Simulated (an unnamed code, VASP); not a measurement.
**Se: VASP beside the unnamed code**

Contents of INCAR:

```
SYSTEM = Se
PREC = Accurate ; ENCUT = 400
EDIFF = 1E-8 ; ISMEAR = -1
SIGMA = 0.01 ; LREAL = .FALSE.
LASPH = .TRUE. ; NELM = 120
ALGO = Normal ; ISIF = 2
LWAVE = .FALSE. ; LCHARG = .FALSE.
GGA = PS ; LEFG = .TRUE.
NBANDS = 27 ; GGA_COMPAT = .FALSE.
```

Contents of KPOINTS:

```
Automatic mesh
0
G
  6 6 6
  0 0 0
```

File POSCAR:

```
Se
1.0
    5.6096560099      3.1725668516      1.3419161001
   -5.7523437139      3.3429968474      1.5123460959
    0.0762528540     -6.5819985491      1.5747278040
Se
6
Direct
    0.2806600000      0.1625100000      0.9181800000
    0.9181800000      0.2806600000      0.1625100000
    0.1625100000      0.9181800000      0.2806600000
    0.7193400000      0.8374900000      0.0818200000
    0.0818200000      0.7193400000      0.8374900000
    0.8374900000      0.0818200000      0.7193400000
```

Input for the unnamed code:

```yaml
crystal:
  lattice:
    - [5.6096560099, 3.1725668516, 1.3419161001]
    - [-5.7523437139, 3.3429968474, 1.5123460959]
    - [0.076252854, -6.5819985491, 1.574727804]
  atoms:
    - { symbol: Se, position: [0.28066, 0.16251, 0.91818] }
    - { symbol: Se, position: [0.91818, 0.28066, 0.16251] }
    - { symbol: Se, position: [0.16251, 0.91818, 0.28066] }
    - { symbol: Se, position: [0.71934, 0.83749, 0.08182] }
    - { symbol: Se, position: [0.08182, 0.71934, 0.83749] }
    - { symbol: Se, position: [0.83749, 0.08182, 0.71934] }
kpoints:
  mp_grid: { grid: [6, 6, 6] }
scf:
  occupations: { method: fermi_dirac, width: 0.01 }
hamiltonian:
  xc: pbesol
  pseudopotentials: { kind: all_electron, datasets: crystal }
output:
  forces: true
  stress: true
  eigenvalues: true
  efg: { contact_densities: true }
```

Change from the starting cell: equal xy, yz and zx shear strains of -3 %, crystal datasets.

Alike in both runs: task electric field gradients; functional PBEsol; k mesh 6 × 6 × 6; occupations fermi-dirac, width 0.01 eV; no spin polarisation.

|  | VASP | unnamed code |
| --- | --- | --- |
| version | VASP 6.6.1 | unnamed code |
| potentials or method | VASP PAW PBE potentials, release 64 (Se), cutoff 400 eV | all-electron PAW with datasets made for the crystal, scalar-relativistic |

|  | VASP | unnamed code | unnamed code less VASP |
| --- | --- | --- | --- |
| gap on the k mesh at the Fermi level (eV) | 0.98 | 0.99 | +0.012 |
| pressure (GPa) | 0.4 | 0.2 | -0.17 |
| traceless stress, the component that is largest in VASP (GPa) | 1.35 | 1.33 | -0.020 |
| rms of the force components (eV/Å) | 0.340 | 0.315 | -0.0256 |
| size of Vzz on the site where it differs most (V/Å²) | 557.9 | 583.1 | +25.22 |

VASP's potentials were made for PBE, not for PBEsol. Atom by atom the forces differ by 0.034 eV/Å (rms over components). The unnamed code ran all-electron here, and VASP with PAW potentials.

Cost of the runs:

- unnamed code: 28 s of wall time on 2 threads of an Arm Neoverse V1, started by `dft run input.yaml --threads 2 --pin off --max-ram 8192MiB --backend cpu --events-out ev --progress --plain --runs-dir out`.

Each time is that of a single run on a host shared with other jobs, which can slow it. A time includes anything else that the run computed. The unnamed code was a development build. These times show the scale of the cost.
